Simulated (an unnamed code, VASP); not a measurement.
## One calculation of Be7S, two programs

INCAR

```
PREC = Accurate
ENCUT = 600
EDIFF = 1E-6
ISMEAR = 0
SIGMA = 0.1
LREAL = False
LASPH = True
NELM = 120
ALGO = Normal
ISIF = 2
LWAVE = False
LCHARG = False
GGA = PE
NBANDS = 20
GGA_COMPAT = False
```

File KPOINTS:

```
Automatic mesh
0
Gamma
  4 6 6
```

Contents of POSCAR:

```
Be7S
1.0
    6.7356639203      0.0000000000      0.0000000000
    0.0000000000      2.1929568382      2.6526958661
    0.0000000000     -2.1929568382      2.6526958661
Be S
7 1
Direct
    0.5000000000      0.7640507343      0.7640507343
    0.5000000000      0.2199426578      0.2199426578
    0.7003480504      0.7328276284      0.2513402377
    0.2996519496      0.7328276284      0.2513402377
    0.2996519496      0.2513402377      0.7328276284
    0.7003480504      0.2513402377      0.7328276284
    0.0000000000      0.5760255290      0.5760255290
    0.0000000000      0.9715909221      0.9715909221
```

Input for the unnamed code:

```yaml
crystal:
  lattice:
    - [6.7356639203, 0.0, 0.0]
    - [0.0, 2.1929568382, 2.6526958661]
    - [0.0, -2.1929568382, 2.6526958661]
  atoms:
    - { symbol: Be, position: [0.5, 0.7640507343, 0.7640507343] }
    - { symbol: Be, position: [0.5, 0.2199426578, 0.2199426578] }
    - { symbol: Be, position: [0.7003480504, 0.7328276284, 0.2513402377] }
    - { symbol: Be, position: [0.2996519496, 0.7328276284, 0.2513402377] }
    - { symbol: Be, position: [0.2996519496, 0.2513402377, 0.7328276284] }
    - { symbol: Be, position: [0.7003480504, 0.2513402377, 0.7328276284] }
    - { symbol: Be, position: [0.0, 0.576025529, 0.576025529] }
    - { symbol: S, position: [0.0, 0.9715909221, 0.9715909221] }
basis:
  ecutwfc: 420
kpoints:
  mp_grid: { grid: [4, 6, 6] }
hamiltonian:
  xc: pbe
scf:
  occupations: { method: gaussian, width: 0.1 }
  lower_state_search: "off"
output:
  forces: true
  stress: true
  eigenvalues: true
```

Change from the starting cell: the structure that the rattled cell fell into.

Alike in both runs: task single point; functional PBE; k mesh 4 × 6 × 6; occupations gaussian, width 0.1 eV; no spin polarisation.

|  | VASP | unnamed code |
| --- | --- | --- |
| version | VASP 6.6.1 | unnamed code |
| potentials or method | VASP PAW PBE potentials, release 64 (Be, S) | scalar-relativistic, plane waves, PAW |
| plane-wave cutoff (eV) | 600 | 420 |
| valence electrons in the cell | 20 | 20 |

```tsv
	VASP	unnamed code	unnamed code less VASP
gap on the k mesh at the Fermi level (eV)	none	none	-
pressure (GPa)	0.1	0.0	-0.11
traceless stress, the component that is largest in VASP (GPa)	-0.07	-0.05	+0.016
rms of the force components (eV/Å)	0.006	0.005	-0.0013
```

Atom by atom the forces differ by 0.004 eV/Å (rms over components). A gap of «none» marks a metal or a gap that the smearing closes.

How long it took:

|  | unnamed code | VASP |
| --- | --- | --- |
| wall time | 6.2 s | not given |
| run on | 1 thread | 1 core |
| processor | AMD EPYC 7R43 (Zen 3) | Intel Xeon 8259CL |
| launch command | `dft run input.yaml --threads 1 --pin off --max-ram 2560MiB --backend cpu --events-out ev --progress --plain --runs-dir out` | `mpirun -np 1 vasp_std > vasp.out` |

Each time is that of a single run on a shared host, so it is rough. A run may also have computed things that aren't shown. The unnamed code was a development build.
